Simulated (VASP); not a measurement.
Write the native input for VASP 6.6.1 that does the following.

```
Task                   : single point
Functional             : LDA
Potentials or basis    : VASP PAW LDA potentials, release 64 (La, Ga_d, O)
Cutoff                 : 600 eV
k mesh                 : 6 × 6 × 6
Occupations            : gaussian, width 0.1 eV
Spin                   : no spin polarisation
Dipole correction      : no
Further INCAR settings : ALGO = Normal; EDIFF = 1e-06; NBANDS = 29
```

The structure of LaGaO3 lies in POSCAR:

```
LaGaO3
1.0
    3.8900000000      0.0000000000      0.0000000000
    0.0000000000      3.8900000000      0.0000000000
    0.0000000000      0.0000000000      3.8900000000
La Ga O
1 1 3
Direct
    0.0000000000      0.0000000000      0.0000000000
    0.5000000000      0.5000000000      0.5000000000
    0.5000000000      0.5000000000      0.0000000000
    0.0000000000      0.5000000000      0.5000000000
    0.5000000000      0.0000000000      0.5000000000
```

One way to write it, as run:

INCAR

```
SYSTEM = LaGaO3
PREC = Accurate
ENCUT = 600
EDIFF = 1E-6
ISMEAR = 0
SIGMA = 0.1
LREAL = .FALSE.
LASPH = .TRUE.
NELM = 200
ALGO = Normal
ISIF = 2
LWAVE = .FALSE.
LCHARG = .FALSE.
GGA = CA
NBANDS = 29
GGA_COMPAT = .FALSE.
LMAXMIX = 6
```

KPOINTS

```
Automatic mesh
0
G
  6 6 6
  0 0 0
```

Potentials or basis: VASP PAW LDA potentials, release 64 (La, Ga_d, O).

Launch:

```bash
$ cat potpaw_LDA.64/La/POTCAR potpaw_LDA.64/Ga_d/POTCAR potpaw_LDA.64/O/POTCAR > POTCAR
$ mpirun -np 1 vasp_std > vasp.out
```

Results of the run:

```json
{
 "Pressure": "-8.5 GPa",
 "Band gap on the k mesh": "3.31 eV (least direct gap 3.56 eV)"
}
```

Caveat: the cell stands under tension; spin-orbit coupling is left out, which moves the levels of the heavy elements.

Wall time 29 s on 1 thread of Intel(R) Xeon(R) Processor (Emerald Rapids), with other jobs on the host, peak memory 0.19 GiB.
